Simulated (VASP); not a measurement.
Set up this calculation in VASP 6.6.1, as the native input.

* Task: single point
* Functional: LDA
* Potentials or basis: VASP PAW LDA potentials, release 64 (Be)
* Cutoff: 600 eV
* k mesh: 26 × 26 × 26
* Occupations: gaussian, width 0.05 eV
* Spin: no spin polarisation
* Dipole correction: no
* Further INCAR settings: ALGO = Normal; EDIFF = 1e-06; NBANDS = 7

The structure of Be lies in POSCAR:

```
Be
1.0
    0.0000000000      1.5534584755      1.5534584755
    1.5534584755      0.0000000000      1.5534584755
    1.5534584755      1.5534584755      0.0000000000
Be
1
Direct
    0.0000000000      0.0000000000      0.0000000000
```

This isn't the form of Be at room conditions, which is hcp.

The input as run:

INCAR

```
PREC = Accurate
ENCUT = 600
EDIFF = 1E-6
ISMEAR = 0
SIGMA = 0.05
LREAL = F
LASPH = T
NELM = 120
ALGO = Normal
ISIF = 2
LWAVE = F
LCHARG = T
GGA = CA
LELF = T
LVHAR = T
NBANDS = 7
GGA_COMPAT = F
```

KPOINTS

```
regular mesh
0
Gamma
  26 26 26
```

Potentials or basis: VASP PAW LDA potentials, release 64 (Be).

Launch:

```bash
$ cat potpaw_LDA.64/Be/POTCAR > POTCAR
$ mpirun -np 1 vasp_std > vasp.out
```

Results of the run:

```yaml
Pressure: 0.4 GPa
Band_gap_on_the_k_mesh: zero (bands 1 and 2 overlap by 0.65 eV)
```

Wall time 23 s on 1 thread of Intel Xeon 8481C, on a shared host, peak memory 0.13 GiB.
